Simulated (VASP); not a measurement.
# Hf31SiO63 (a cell with a defect) in VASP: a series of runs, part 3 of 3

VASP 6.6.1. The steps go on from the part before.

## Step 4: Single point, PBE

INCAR reads:

```
SYSTEM = Hf31SiO63
PREC = Accurate ; ENCUT = 520
EDIFF = 1E-6 ; ISMEAR = -1
SIGMA = 0.01 ; LREAL = Auto
LASPH = .TRUE. ; NELM = 120
ALGO = Normal ; ISIF = 2
LWAVE = .FALSE. ; LCHARG = .TRUE.
GGA = PE ; LELF = .TRUE.
LVHAR = .TRUE. ; NELECT = 690.0
NBANDS = 399 ; GGA_COMPAT = .FALSE.
```

KPOINTS reads:

```
regular mesh
0
G
  1 1 1
  0 0 0
```

POSCAR reads:

```
Hf31SiO63
1.0
   10.3232443400      0.0000000000     -0.0100672100
    0.0000000000     10.4249879500      0.0000000000
   -1.7858212400      0.0000000000     10.5551946600
Hf O Si
31 63 1
Direct
    0.1408413992      0.2319241050      0.3536480378
    0.3716119819      0.4865075168      0.4033025665
    0.3609967462      0.2709293299      0.1469170660
    0.1377159255      0.0198292795      0.1036448356
    0.1385887786      0.2272671212      0.8548010239
    0.3605219742      0.4790643427      0.8967109329
    0.3634359031      0.2721509141      0.6496286432
    0.1328469720      0.0298098186      0.6014301586
    0.1375164443      0.7293991165      0.3510658521
    0.3633763034      0.9778107226      0.3947468824
    0.3641324499      0.7682158520      0.1475070662
    0.1399401928      0.5183916783      0.1066281432
    0.1314899183      0.7259537408      0.8551631711
    0.3606141889      0.9769749422      0.8963340501
    0.3400703015      0.7828483869      0.6414733955
    0.1377210217      0.5216724495      0.6040844032
    0.6352529266      0.2312983009      0.3545411852
    0.8644838193      0.4857265087      0.3953742280
    0.8620435699      0.2669390136      0.1512090895
    0.6371991860      0.0197451547      0.1053229101
    0.6351834565      0.2258159924      0.8557642769
    0.8646859333      0.4696068737      0.9043918452
    0.8604290309      0.2765403676      0.6473537760
    0.6366703126      0.0225617527      0.6030929508
    0.6436403992      0.7270226149      0.3566768576
    0.8624766768      0.9793121152      0.3924936363
    0.8629837320      0.7698643911      0.1426239768
    0.6365555468      0.5189046765      0.1017282365
    0.6375250942      0.7324500553      0.8542318157
    0.8620063761      0.9784504355      0.8945606693
    0.8580983940      0.7743778735      0.6352401706
    0.2397961418      0.3766684450      0.4915828884
    0.2763468857      0.1211764470      0.2617089624
    0.2776008566      0.1255961164      0.0110444828
    0.2253957641      0.3780266240      0.2391692610
    0.0346433418      0.1631657521      0.1746500014
    0.4664069408      0.4129283430      0.0758607911
    0.4681666614      0.3419629852      0.3296874425
    0.0315919503      0.0891066737      0.4230095405
    0.2238571966      0.3691018175      0.9895752711
    0.2761448147      0.1227966887      0.7611234342
    0.2739039395      0.1318969390      0.5122574829
    0.2235978356      0.3804094565      0.7394195235
    0.0320576187      0.1684665736      0.6742201314
    0.4803463773      0.4255040890      0.5934810252
    0.4648337955      0.3332255171      0.8303775403
    0.0351978493      0.0817925166      0.9216370382
    0.2185187361      0.8759776072      0.4869755641
    0.2793307855      0.6197333782      0.2658541289
    0.2724504393      0.6255594761      0.0131213891
    0.2269587328      0.8771765535      0.2371202921
    0.0360064022      0.6641219187      0.1716794945
    0.4687589686      0.9065532781      0.0711758636
    0.4680706245      0.8333807235      0.3272239193
    0.0430145185      0.5807791845      0.4201721692
    0.2245441485      0.8687319394      0.9861978740
    0.2748596160      0.6250185642      0.7606001905
    0.2806187950      0.6343240905      0.5150556881
    0.2174247182      0.8830081190      0.7367184700
    0.0302197500      0.6632931408      0.6731552053
    0.4655341018      0.9077879078      0.5755992026
    0.4646331957      0.8270557282      0.8138434995
    0.0296957351      0.5811051321      0.9222341479
    0.7152189523      0.3932828527      0.5025189426
    0.7737927786      0.1208859910      0.2618973902
    0.7742867914      0.1249461396      0.0126931726
    0.7240171976      0.3779242738      0.2447699845
    0.5324921404      0.1622731852      0.1782986265
    0.9656509432      0.4105835921      0.0755661489
    0.9686522510      0.3365150173      0.3256349822
    0.5305786946      0.0877558808      0.4259650904
    0.7235607135      0.3671666594      0.9919442109
    0.7735619250      0.1225722280      0.7612149154
    0.7712010147      0.1407503785      0.5101095732
    0.7222802397      0.3897251507      0.7344768710
    0.5322393068      0.1652176490      0.6747788548
    0.9672678193      0.4141587521      0.5729666655
    0.9635878219      0.3307716054      0.8280299817
    0.5328912118      0.0817061856      0.9241771509
    0.7201458934      0.8800654777      0.4862636858
    0.7764672677      0.6190999962      0.2478458184
    0.7766349404      0.6271749216     -0.0044639113
    0.7251558850      0.8760896457      0.2371712107
    0.5311857673      0.6531474216      0.1854925107
    0.9662078660      0.9141363084      0.0738063146
    0.9666891765      0.8364243721      0.3221227057
    0.5540792560      0.5865547307      0.4613594717
    0.7235480370      0.8682212434      0.9875177527
    0.6800959904      0.6220334288      0.6982776639
    0.8028444204      0.6473026187      0.4888871849
    0.7223822625      0.8772898390      0.7376021594
    0.9625978049      0.9176496938      0.5742301179
    0.9573936283      0.8266661833      0.8251583759
    0.5302856508      0.5899519529      0.9232454550
    0.6312663626      0.4904249314      0.5989837511
```

On the command line:

```
$ cat potpaw_PBE.64/Hf_pv/POTCAR potpaw_PBE.64/O/POTCAR potpaw_PBE.64/Si/POTCAR > POTCAR
$ mpirun -np 1 vasp_gam > vasp.out
```

Wall time 22 min (1 thread of Intel Xeon 8259CL, shared host); peak memory 1.1 GiB.

Results (log left out):

```
Free energy   : -968.0357 eV
Largest force : 0.206 eV/Å
```

Forces on the atoms (eV/Å):
```
Hf  -0.059 -0.036 -0.075
Hf  -0.003 -0.034  0.043
Hf   0.048  0.018  0.045
Hf  -0.063  0.020 -0.057
Hf  -0.060 -0.024 -0.062
Hf   0.051 -0.033  0.068
Hf   0.048  0.012  0.072
Hf  -0.059  0.018 -0.070
Hf  -0.062 -0.022 -0.073
Hf   0.059 -0.011  0.042
Hf   0.048  0.015  0.071
Hf  -0.048  0.015 -0.051
Hf  -0.069 -0.025 -0.054
Hf   0.037  0.006  0.078
Hf  -0.064  0.087  0.011
Hf  -0.063  0.012 -0.060
Hf  -0.069 -0.057 -0.082
Hf   0.087  0.033  0.059
Hf   0.070  0.013  0.063
Hf  -0.047  0.015 -0.059
Hf  -0.080 -0.043 -0.040
Hf   0.093 -0.086  0.149
Hf   0.082  0.003  0.067
Hf  -0.055  0.013 -0.073
Hf  -0.019  0.015 -0.029
Hf   0.063 -0.027  0.044
Hf   0.061  0.035  0.076
Hf  -0.077  0.004 -0.015
Hf  -0.022  0.018  0.050
Hf   0.057 -0.026  0.071
Hf   0.077  0.056 -0.039
O    0.046  0.010  0.007
O   -0.043  0.006  0.012
O   -0.047 -0.003  0.003
O    0.028 -0.018 -0.033
O    0.005  0.007  0.034
O   -0.007  0.011 -0.038
O   -0.002  0.001 -0.016
O    0.019 -0.014  0.050
O    0.050 -0.004 -0.011
O   -0.051  0.006  0.011
O   -0.055  0.010  0.016
O    0.052  0.007 -0.013
O    0.020 -0.001  0.037
O   -0.169 -0.102 -0.060
O   -0.013  0.001 -0.052
O    0.009  0.003  0.040
O    0.067 -0.023  0.020
O   -0.040  0.006  0.016
O   -0.045 -0.010  0.018
O    0.044  0.001 -0.009
O    0.019 -0.001  0.039
O   -0.025  0.015 -0.026
O   -0.016  0.001 -0.045
O    0.001  0.015  0.050
O    0.045  0.004 -0.018
O   -0.050  0.001 -0.002
O   -0.029  0.013  0.012
O    0.079 -0.005 -0.025
O    0.022  0.001  0.038
O   -0.036  0.021 -0.039
O   -0.004 -0.016 -0.043
O    0.006 -0.002  0.028
O    0.111 -0.083 -0.054
O   -0.032 -0.001  0.002
O   -0.047 -0.001  0.012
O    0.036 -0.014 -0.003
O    0.017  0.016  0.039
O   -0.024  0.013 -0.050
O   -0.014 -0.011 -0.045
O    0.019 -0.013  0.043
O    0.054  0.009 -0.020
O   -0.049 -0.007  0.013
O   -0.055  0.028  0.017
O    0.103 -0.078  0.066
O    0.010  0.010  0.041
O   -0.019  0.015 -0.034
O   -0.025  0.012 -0.039
O    0.011 -0.001  0.036
O    0.048 -0.009  0.017
O   -0.035 -0.002 -0.007
O   -0.033 -0.015 -0.025
O    0.044  0.007 -0.013
O    0.030  0.022  0.019
O   -0.017  0.000 -0.042
O   -0.011 -0.012 -0.038
O   -0.035  0.043 -0.116
O    0.042 -0.015 -0.021
O   -0.004  0.112  0.122
O   -0.013  0.025 -0.040
O    0.033  0.007  0.001
O   -0.017  0.005 -0.043
O    0.002  0.016 -0.031
O    0.017 -0.011  0.031
Si   0.008  0.005 -0.009
```

Levels at points of the mesh, in eV from the Fermi level:
```
           k point  band 341  band 342  band 343  band 344  band 345  band 346  band 347  band 348  band 349  band 350
(0.00, 0.00, 0.00)     -0.73     -0.61     -0.55     -0.45     -0.32      3.66      3.75      3.91      3.95      4.01
```

Caveat: the k points lie up to 0.62 Å⁻¹ apart; the cell carries a net charge on a neutralising background, which shifts energy and pressure; the cell is charged against a uniform background, so pressure and absolute levels hang on convention; spin-orbit coupling is left out, which moves the levels of the heavy elements.
